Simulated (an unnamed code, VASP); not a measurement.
Mo in VASP and in the unnamed code

```xyz
1
Lattice="-1.5838 1.5838 1.5838 1.5838 -1.5838 1.5838 1.5838 1.5838 -1.5838" Properties=species:S:1:pos:R:3 pbc="T T T"
Mo    0.0000    0.0000    0.0000
```

Alike in both runs: task relaxation of cell and atoms; functional PBE; dispersion D3(BJ); k mesh 8 × 8 × 8; occupations gaussian, width 0.1 eV; no spin polarisation.

|  | VASP | unnamed code |
| --- | --- | --- |
| version | VASP 6.6.1 | unnamed code |
| potentials or method | VASP PAW PBE potentials, release 64 (Mo_sv) | scalar-relativistic, plane waves, PAW |
| plane-wave cutoff (eV) | 500 | 420 |
| valence electrons in the cell | 14 | 14 |

|  | VASP | unnamed code | unnamed code less VASP |
| --- | --- | --- | --- |
| gap on the k mesh at the Fermi level, each at its own relaxed structure (eV) | none | none | - |
| relaxed volume (Å³/atom) | 15.42 | 15.37 | -0.049 |
| relaxed length of the cell vector where the two differ most in proportion (Å) | 2.716 | 2.713 | -0.0029 |

A gap of «none» marks a metal or a gap that the smearing closes.
